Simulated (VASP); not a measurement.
Runs of VASP 6.6.1 on RbBr. The structure is that of space group I4/mmm (No. 139), or close to it. The cells are those of the table. 

```csv
level,cell,k mesh,smearing,grid for exact exchange (PRECFOCK),share of exact exchange,screening parameter,gap on the mesh (eV),pressure (GPa)
HSE06,"a = 4.938, b = 4.938, c = 5.005 Å, angles 59.5, 59.5, 60.9°, 2 atoms",4 × 4 × 4,gaussian 0.01 eV,Normal,0.25,0.2079 1/Å,5.32,(a)
PBE,"a = 4.938, b = 4.938, c = 5.005 Å, angles 59.5, 59.5, 60.9°, 2 atoms",6 × 6 × 6,fermi-dirac 0.02 eV,-,-,-,(c),0.1
r2SCAN,"a = 4.894, b = 5.029, c = 5.029 Å, angles 58.2, 60.9, 60.9°, 2 atoms",6 × 6 × 6,gaussian 0.01 eV,-,-,-,4.74,(b)
r2SCAN,"a = 4.938, b = 4.938, c = 5.005 Å, angles 59.5, 59.5, 60.9°, 2 atoms",6 × 6 × 6,gaussian 0.01 eV,-,-,-,4.78,-0.4
PBE,"a = 4.894, b = 5.029, c = 5.029 Å, angles 58.2, 60.9, 60.9°, 2 atoms",6 × 6 × 6,fermi-dirac 0.02 eV,-,-,-,4.15,0.0
```

Alike in all rows: task single point; potentials or basis VASP PAW PBE potentials, release 64 (Rb_sv, Br); no spin polarisation; cutoff (eV) 520.

Question: Estimate the missing entries.

Answer: (a) -0.2; (b) -0.5; (c) 4.18.

Caveats: the PAW data sets were made with another functional, which shifts forces and pressure a little (at least some runs).

A k mesh can miss the band edges, and the runs leave out spin-orbit coupling on Br, Rb.

Wall times with 2 atoms in the input: PBE single point (2 runs), 27 to 29 s each; r2SCAN single point (2 runs), 96 s to 2 min each; HSE06 single point, 12 min. They ran on one MPI rank of Intel Xeon Platinum 8559C (Emerald Rapids). Launch command: `mpirun -np 1 vasp_std > vasp.out`. The times give a sense of scale, and aren't a controlled comparison. The hosts were shared with other jobs, which can slow a run.
